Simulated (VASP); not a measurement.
# Fe2Pt (P-3m1) in VASP: further runs

Runs on Fe2Pt. Level: PBEsol+D4. Tasks: single point.

All numbers are computed with VASP 6.6.1; they aren't measurements. Logs are shortened: lines on timing, memory, paths and dates and some standing lists are left out, and cuts for length are marked.

## (1) The cell of the first run

It takes space group P-3m1 (No. 164, trigonal). The conventional cell has a = 2.618 Å, b = 2.618 Å, c = 6.277 Å, α = 90.00°, β = 90.00°, γ = 120.00°. Fe (site symmetry 3m) has 9 Fe at 2.36 to 2.62 Å and 3 Pt at 2.69 Å within 3.1 Å. Pt (site symmetry -3m) has 6 Pt at 2.62 Å and 6 Fe at 2.69 Å within 3.5 Å.

## (2) Single point, PBEsol+D4

File INCAR:

```
  ALGO = Normal
  EDIFF = 1E-6
  ENCUT = 520
  GGA = PS
  ISIF = 2
  ISMEAR = -1
  IVDW = 13
  LASPH = T
  LCHARG = F
  LREAL = F
  LWAVE = F
  NBANDS = 20
  NELM = 60
  PREC = Accurate
  SIGMA = 0.1
```

File KPOINTS:

```
k-points
0
Gamma
  14 14 6
```

File POSCAR:

```
Fe2Pt
1.0
    2.6175999200      0.0000000000      0.0000000000
   -1.3087999600      2.2669080200      0.0000000000
    0.0000000000      0.0000000000      6.2768510000
Fe Pt
2 1
Direct
    0.3333333333      0.6666666667      0.6445400000
    0.6666666667      0.3333333333      0.3554600000
    0.0000000000      0.0000000000      0.0000000000
```

Potentials or basis: VASP PAW PBE potentials, release 64 (Fe, Pt).

Started as:

```bash
cat potpaw_PBE.64/Fe/POTCAR potpaw_PBE.64/Pt/POTCAR > POTCAR
mpirun -np 1 vasp_std > vasp.out
```

OUTCAR:

```text
EDIFF = 1E-6
   ENCUT = 520
   GGA = PS
   ISIF = 2
   ISMEAR = -1
   IVDW = 13
   LASPH = T
   LREAL = F
   NELM = 60
   PREC = Accurate

 ion  position               nearest neighbor table
   1  0.333  0.667  0.645-   2 2.36   2 2.36   2 2.36   3 2.69   3 2.69   3 2.69
   2  0.667  0.333  0.355-   1 2.36   1 2.36   1 2.36   3 2.69   3 2.69   3 2.69
   3  0.000  0.000  0.000-   1 2.69   2 2.69   2 2.69   1 2.69   2 2.69   1 2.69

  LATTYP: Found a hexagonal cell.
 ALAT       =     2.6175999200
 C/A-ratio  =     2.3979413172

  Lattice vectors:

 A1 = (   2.6175999200,   0.0000000000,   0.0000000000)
 A2 = (  -1.3087999600,   2.2669080200,   0.0000000000)
 A3 = (   0.0000000000,   0.0000000000,   6.2768510000)

Analysis of symmetry for initial positions (statically):
=====================================================================
 Subroutine PRICEL returns:
 Original cell was already a primitive cell.

 Routine SETGRP: Setting up the symmetry group for a
 hexagonal supercell.

 Subroutine GETGRP returns: Found 12 space group operations
 (whereof 12 operations were pure point group operations)
 out of a pool of 24 trial point group operations.

The static configuration has the point symmetry D_3d.

Analysis of symmetry for dynamics (positions and initial velocities):
=====================================================================
 Subroutine PRICEL returns:
 Original cell was already a primitive cell.

 Routine SETGRP: Setting up the symmetry group for a
 hexagonal supercell.

 Subroutine GETGRP returns: Found 12 space group operations
 (whereof 12 operations were pure point group operations)
 out of a pool of 24 trial point group operations.

The dynamic configuration has the point symmetry D_3d.

 Subroutine INISYM returns: Found 12 space group operations
 (whereof 12 operations are pure point group operations),
 and found     1 'primitive' translations

----------------------------------------------------------------------------------------

                                     Primitive cell

  volume of cell :      37.2459

  direct lattice vectors                    reciprocal lattice vectors
     2.617599920  0.000000000  0.000000000     0.382029352  0.220564750  0.000000000
    -1.308799960  2.266908020  0.000000000     0.000000000  0.441129499  0.000000000
     0.000000000  0.000000000  6.276851000     0.000000000  0.000000000  0.159315555

  length of vectors
     2.617599920  2.617599913  6.276851000     0.441129498  0.441129499  0.159315555

  position of ions in fractional coordinates (direct lattice)
     0.333333333  0.666666667  0.644540000
     0.666666667  0.333333333  0.355460000
     0.000000000  0.000000000  0.000000000

  ion indices of the primitive-cell ions
   primitive index   ion index
                 1           1
                 2           2
                 3           3

----------------------------------------------------------------------------------------

 KPOINTS: k-points

Automatic generation of k-mesh.
 Grid dimensions read from file:
 generate k-points for:   14   14    6

 Generating k-lattice:

  Cartesian coordinates                     Fractional coordinates (reciprocal lattice)
     0.027287811  0.015754625  0.000000000     0.071428571 -0.000000000  0.000000000
     0.000000000  0.031509250  0.000000000     0.000000000  0.071428571  0.000000000
     0.000000000  0.000000000  0.026552592     0.000000000  0.000000000  0.166666667

  Length of vectors
     0.031509250  0.031509250  0.026552592

  Shift w.r.t. Gamma in fractional coordinates (k-lattice)
     0.000000000  0.000000000  0.000000000

 Subroutine IBZKPT returns following result:
 ===========================================

 Found    128 irreducible k-points:

 Following reciprocal coordinates:
            Coordinates               Weight
  0.000000  0.000000  0.000000      1.000000
  0.071429  0.000000  0.000000      6.000000
  0.142857 -0.000000  0.000000      6.000000
  0.214286 -0.000000  0.000000      6.000000
  0.285714 -0.000000  0.000000      6.000000
  0.357143  0.000000  0.000000      6.000000
[... 16 lines left out ...]
  0.285714  0.285714  0.000000      6.000000
  0.357143  0.285714  0.000000      6.000000
 [... further k-points ...]
   k-points           NKPTS =    128   k-points in BZ     NKDIM =    128   number of bands    NBANDS=     20
   number of dos      NEDOS =    301   number of ions     NIONS =      3
   total plane-waves  NPLWV =  19200
   dimension x,y,z NGX =    20 NGY =   20 NGZ =   48
   dimension x,y,z NGXF=    40 NGYF=   40 NGZF=   96
   ions per type =               2   1
   NGX,Y,Z   is equivalent  to a cutoff of  12.70, 12.70, 12.71 a.u.
   NGXF,Y,Z  is equivalent  to a cutoff of  25.40, 25.40, 25.43 a.u.
 SYSTEM =  unknown system
   PREC   = accura    normal or accurate (medium, high low for compatibility)
   ISTART =      0    job   : 0-new  1-cont  2-samecut
   ICHARG =      2    charge: 1-file 2-atom 10-const
   ISPIN  =      1    spin polarized calculation?
   LNONCOLLINEAR =      F non collinear calculations
   LSORBIT =      F    spin-orbit coupling
   LASPH  =      T    aspherical Exc in radial PAW
   ENCUT  =  520.0 eV  38.22 Ry    6.18 a.u.   4.87  4.87 11.67*2*pi/ulx,y,z
   NELM   =     60;   NELMIN=  2; NELMDL= -5     # of ELM steps
   EDIFF  = 0.1E-05   stopping-criterion for ELM
   LREAL  =      F    real-space projection
   EDIFFG = 0.1E-04   stopping-criterion for IOM
   NSW    =      0    number of steps for IOM
   IBRION =     -1    ionic relax: 0-MD 1-quasi-New 2-CG
   NFREE  =      0    steps in history (QN), initial steepest desc. (CG)
   ISIF   =      2    stress and relaxation
   ISYM   =      2    0-nonsym 1-usesym 2-fastsym
   POTIM  = 0.5000    time-step for ionic-motion
   TEBEG  =    0.0;   TEEND  =   0.0 temperature during run
   PSTRESS=    0.0 pullay stress
   NELECT =      26.0000    total number of electrons
   NUPDOWN=      -1.0000    fix difference up-down
   EMIN   =  10.00;   EMAX   =-10.00  energy-range for DOS
   EFERMI =   0.00;   METHOD = LEGACY
   ISMEAR =    -1;   SIGMA  =   0.10  broadening in eV -4-tet -1-fermi 0-gaus
   EFERMI_NEDOS =   21; number of points for ismear=-14 and -15
   IALGO  =     38    algorithm
   IMIX   =      4    mixing-type and parameters
     AMIX     =   0.40;   BMIX     =  1.00
     AMIX_MAG =   1.60;   BMIX_MAG =  1.00
  volume/ion in A,a.u.               =      12.42        83.78
  Fermi-wavevector in a.u.,A,eV,Ry     =   1.452244  2.744343 28.694863  2.109013
  Thomas-Fermi vector in A             =   2.569648
   LORBIT       =      0    0 simple, 1 ext, 2 COOP (PROOUT), +10 PAW based schemes
   GGA     = PS    functional components
   LHFCALC =     F    Hartree Fock is set to
   AEXX    =    0.0000 exact exchange contribution
   IVDW    =    13    specifies the selected vdW correction
   LEPSILON=     F    determine dielectric tensor
   LRPA    =     F    only Hartree local field effects (RPA)
 non-spin polarized calculation
  energy-cutoff  :      520.00
  volume of cell :       37.25
 maximum number of plane-waves:      1022
   NGX =  9   NGY =  9   NGZ = 23

 number of electron      26.0000011 magnetization

 Free energy of the ion-electron system (eV)
  ---------------------------------------------------
  ext. energy  EPLUGINS =         0.00000000
  ---------------------------------------------------
  free energy    TOTEN  =       -24.42280891 eV

  energy without entropy =      -24.25750377  energy(sigma->0) =      -24.34015634

 E-fermi :   8.1874     XC(G=0): -13.5101

 val. band max:        8.1827254667   @ k =   0.0714   0.0714   0.3333
 cond. band min:       8.1888455999   @ k =  -0.1429   0.5000   0.1667
 fundamental gap:      0.0061201331
 Fermi energy:         8.1873879077

 k-point     1 :       0.0000    0.0000    0.0000
  band No.  band energies     occupation
      1      -1.8192      2.00000
      2       0.9097      2.00000
      3       3.2305      2.00000
      4       3.9797      2.00000
      5       3.9797      2.00000
      6       4.8418      2.00000
[... 12 lines left out ...]
     19      19.3314      0.00000
     20      19.5982      0.00000

 k-point     2 :       0.0714    0.0000    0.0000
  band No.  band energies     occupation
      1      -1.6031      2.00000
      2       1.0695      2.00000
      3       3.2962      2.00000
      4       3.8480      2.00000
      5       4.1508      2.00000
      6       4.8474      2.00000
[... 12 lines left out ...]
     19      19.4972      0.00000
     20      19.6693      0.00000

 k-point     3 :       0.1429   -0.0000    0.0000
  band No.  band energies     occupation
      1      -0.9934      2.00000
      2       1.5113      2.00000
      3       3.3550      2.00000
      4       3.5620      2.00000
      5       4.6479      2.00000
      6       4.8121      2.00000
[... 12 lines left out ...]
     19      19.8541      0.00000
     20      19.9711      0.00000

 k-point     4 :       0.2143   -0.0000    0.0000
  band No.  band energies     occupation
      1      -0.1363      2.00000
      2       2.0128      2.00000
      3       3.1603      2.00000
      4       3.4137      2.00000
      5       4.7388      2.00000
      6       4.9924      2.00000
[... 12 lines left out ...]
     19      20.0399      0.00000
     20      20.5988      0.00000

 k-point     5 :       0.2857   -0.0000    0.0000
  band No.  band energies     occupation
      1       0.5729      2.00000
      2       2.3062      2.00000
      3       2.6583      2.00000
      4       4.1045      2.00000
      5       4.6925      2.00000
      6       5.1003      2.00000
[... 12 lines left out ...]
     19      18.7303      0.00000
     20      20.9219      0.00000
[... 353 lines left out ...]
      6       4.9766      2.00000
[... 12 lines left out ...]
     19      15.5071      0.00000
     20      17.1829      0.00000

 k-point    22 :       0.3571    0.2143    0.0000
  band No.  band energies     occupation
      1       2.0242      2.00000
      2       2.3862      2.00000
      3       3.8312      2.00000
      4       3.9858      2.00000
      5       4.3659      2.00000
      6       4.9015      2.00000
[... 12 lines left out ...]
     19      15.1009      0.00000
     20      16.5604      0.00000

 k-point    23 :       0.2857    0.2857    0.0000
  band No.  band energies     occupation
      1       2.5513      2.00000
      2       2.7812      2.00000
      3       3.5681      2.00000
      4       3.6956      2.00000
      5       3.9821      2.00000
      6       4.9261      2.00000
[... 12 lines left out ...]
     19      14.6704      0.00000
     20      15.7441      0.00000

 k-point    24 :       0.3571    0.2857    0.0000
  band No.  band energies     occupation
      1       2.7259      2.00000
      2       2.9384      2.00000
      3       3.3882      2.00000
      4       3.8007      2.00000
      5       3.9074      2.00000
      6       4.9194      2.00000
[... 12 lines left out ...]
     19      15.5786      0.00000
     20      16.7365      0.00000

 [... further k-points ...]

------------------------ aborting loop because EDIFF is reached ----------------------------------------

  DFT-D4 for vdW energy calculation

  Edisp (eV):   -0.85280

  FORCE on cell =-STRESS in cart. coord.  units (eV):
  Direction    XX          YY          ZZ          XY          YZ          ZX
  --------------------------------------------------------------------------------------
  -------------------------------------------------------------------------------------
  Total      -3.51361    -3.51361    -3.27932     0.00000     0.00000     0.00000
  in kB    -151.14188  -151.14188  -141.06378     0.00000     0.00000     0.00000
  external pressure =     -147.78 kB  Pullay stress =        0.00 kB

 VOLUME and BASIS-vectors are now :
 -----------------------------------------------------------------------------
  energy-cutoff  :      520.00
  volume of cell :       37.25
      direct lattice vectors                 reciprocal lattice vectors
     2.617599920  0.000000000  0.000000000     0.382029352  0.220564750  0.000000000
    -1.308799960  2.266908020  0.000000000     0.000000000  0.441129499  0.000000000
     0.000000000  0.000000000  6.276851000     0.000000000  0.000000000  0.159315555

 POSITION                                       TOTAL-FORCE (eV/Angst)
 -----------------------------------------------------------------------------------
     -0.00000      1.51127      4.04568        -0.000000      0.000000     -0.096874
      1.30880      0.75564      2.23117         0.000000     -0.000000      0.096874
      0.00000      0.00000      0.00000        -0.000000     -0.000000      0.000000
 -----------------------------------------------------------------------------------
    total drift:                                0.000000     -0.000000      0.000000

  FREE ENERGIE OF THE ION-ELECTRON SYSTEM (eV)
  ---------------------------------------------------
  free  energy   TOTEN  =       -25.2756099511 eV

  energy  without entropy=      -25.1103048091  energy(sigma->0) =      -25.19295738
```

Wall time 42 s (1 thread of Intel Xeon 6975P-C (Granite Rapids), shared host); peak memory 0.22 GiB.

What came out:

| Property | Result |
| --- | --- |
| Free energy | -25.2756 eV |
| Pressure | -14.8 GPa |
| Largest force | 0.097 eV/Å |
| Band gap on the k mesh | zero (bands 13 and 14 overlap by 1.41 eV) |
| Dispersion energy per atom | -0.284 eV |

Forces on the atoms (eV/Å):
```
Fe   0.000  0.000 -0.097
Fe   0.000  0.000  0.097
Pt   0.000  0.000  0.000
```

Caveat: the cell stands under tension; the PAW data sets were made with another functional, which shifts forces and pressure a little; spin-orbit coupling is left out, which moves the levels of the heavy elements; the run has no spin polarisation. Spin polarisation is off, so any magnetic state and its effect on volume and gap are missing.

[end of part 1 of 2]
